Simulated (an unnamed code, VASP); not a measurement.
Two plane-wave programs on Te2Mo

File INCAR:

```
  PREC = Accurate
  ENCUT = 520
  EDIFF = 1E-6
  ISMEAR = 0
  SIGMA = 0.05
  LREAL = False
  LASPH = True
  NELM = 150
  ALGO = Normal
  ISIF = 2
  LWAVE = False
  LCHARG = False
  ISPIN = 2
  MAGMOM = 0 0 0 0 2 -2
  LORBIT = 11
  LMAXMIX = 4
  GGA = PE
  NBANDS = 39
```

The input KPOINTS:

```
regular mesh
0
Gamma
  10 10 2
```

The input POSCAR:

```
Te2Mo
1.0
    3.5565664135      0.0000000000      0.0000000000
   -1.7782832068      3.0800768643      0.0000000000
    0.0000000000      0.0000000000     15.3398765745
Te Mo
4 2
Direct
    0.3333333333      0.6666666667      0.6321297193
    0.6666666667      0.3333333333      0.1321297193
    0.3333333333      0.6666666667      0.8678702807
    0.6666666667      0.3333333333      0.3678702807
    0.3333333333      0.6666666667      0.2500000000
    0.6666666667      0.3333333333      0.7500000000
```

Input for the unnamed code:

```yaml
crystal:
  lattice:
    - [3.5565664135, 0.0, 0.0]
    - [-1.7782832068, 3.0800768643, 0.0]
    - [0.0, 0.0, 15.3398765745]
  atoms:
    - { symbol: Te, position: [0.3333333333, 0.6666666667, 0.6321297193] }
    - { symbol: Te, position: [0.6666666667, 0.3333333333, 0.1321297193] }
    - { symbol: Te, position: [0.3333333333, 0.6666666667, 0.8678702807] }
    - { symbol: Te, position: [0.6666666667, 0.3333333333, 0.3678702807] }
    - { symbol: Mo, position: [0.3333333333, 0.6666666667, 0.25], spin: 2.0 }
    - { symbol: Mo, position: [0.6666666667, 0.3333333333, 0.75], spin: -2.0 }
basis:
  ecutwfc: 420
  ecutrho_ratio: 4
kpoints:
  mp_grid: { grid: [10, 10, 2] }
hamiltonian:
  xc: pbe
scf:
  occupations: { method: gaussian, width: 0.05 }
output:
  forces: true
  stress: true
  eigenvalues: true
  populations: true
  write_density: true
  write_potential: true
  elf: true
  volumetric_format: npy
magnetization:
  spin_polarized: true
```

Alike in both runs: task single point; functional PBE; k mesh 10 × 10 × 2; occupations gaussian, width 0.05 eV; collinear spin.

```csv
,VASP,unnamed code
version,VASP 6.6.1,unnamed code
potentials or method,"VASP PAW PBE potentials, release 64 (Te, Mo_sv)","scalar-relativistic, plane waves, PAW"
plane-wave cutoff (eV),520,420
valence electrons in the cell,52,92
```

|  | VASP | unnamed code | unnamed code less VASP |
| --- | --- | --- | --- |
| gap on the k mesh at the Fermi level (eV) | 1.05 | 1.05 | -0.005 |
| least direct gap on the mesh (eV) | 1.18 | 1.18 | -0.001 |
| pressure (GPa) | 0.0 | 0.0 | -0.01 |
| rms of the force components (eV/Å) | 0.006 | 0.000 | -0.0059 |
| net moment per atom (μB) | 0.00 | 0.00 | 0.000 |

Atom by atom the forces differ by 0.006 eV/Å (rms over components). VASP's potentials hold 52 valence electrons a cell and the unnamed code's 92, so a difference there can come from the potentials and not from the codes. The unnamed code's warnings: seeded moment not kept.

Spin-orbit coupling is off throughout.

Time and hardware:

|  | unnamed code | VASP |
| --- | --- | --- |
| wall time | 52 s | not given |
| run on | 4 threads | 1 core |
| processor | Arm Neoverse V2 | Intel Xeon Platinum 8259CL (Skylake/Cascade Lake) |
| launch command | `dft run input.yaml --threads 4 --pin off --max-ram 7168MiB --backend cpu --events-out ev --progress --plain --runs-dir out` | `mpirun -np 1 vasp_std > vasp.out` |

Each time is that of a single run on a shared host, so it is rough. A run may also have computed things that aren't shown. The unnamed code was a development build. These times show the scale of the cost.
